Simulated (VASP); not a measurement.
Crystal: TiAs.

```
Ti As
1.0
     3.58633    0.00000    0.00000
     0.00000    3.58633    0.00000
     0.00000    0.00000    2.80932
Ti As
1 1
Direct
  0.00000 0.00000 0.00000
  0.50000 0.50000 0.00000
```

| Quantity | Value |
| --- | --- |
| Program | VASP 6.6.1 |
| Task | relaxation of cell and atoms |
| Functional | BLYP |
| Potentials or basis | VASP PAW PBE potentials, release 64 (Ti_sv, As) |
| Cutoff | 500 eV |
| k mesh | 8 × 8 × 9 |
| Occupations | fermi-dirac, width 0.05 eV |
| Spin | no spin polarisation |

At the start: pressure 10.9 GPa; volume 18.07 Å³/atom.

Where does the relaxation end?

Over 7 steps the energy falls by 69.5 meV/atom and the volume is 20.30 Å³/atom (+12.4 %); space group P4/mmm (No. 123, to 0.1 Å) before and after.

Step by step:
```tsv
step	energy change (eV)	largest force (eV/Å)	pressure (GPa)	volume (Å³)
1	0.0000	0.0000	10.90	36.13
2	-0.0867	0.0000	-4.79	42.95
3	-0.1282	0.0000	-0.14	40.25
4	-0.1389	0.0000	0.07	40.50
5	-0.1389	0.0000	0.09	40.52
6	-0.1389	0.0000	0.11	40.52
7	-0.1389	0.0000	-0.05	40.60
```

Final structure:
```xyz
2
Lattice="3.6879 0.0000 0.0000 0.0000 3.6879 0.0000 0.0000 0.0000 2.9852" Properties=species:S:1:pos:R:3 pbc="T T T"
Ti    0.0000    0.0000    0.0000
As    1.8440    1.8440    0.0000
```

Caveat: the PAW data sets were made with another functional, which shifts forces and pressure a little; an odd number of electrons without spin polarisation forces a metal; a magnetic or distorted state may lie lower.

The BLYP cell relaxation behind this (2 atoms in its input) took 4.2 min (wall time) on one MPI rank of Intel Xeon 8481C. Command: `mpirun -np 1 vasp_std > vasp.out`. The host was shared, so the time is rough.
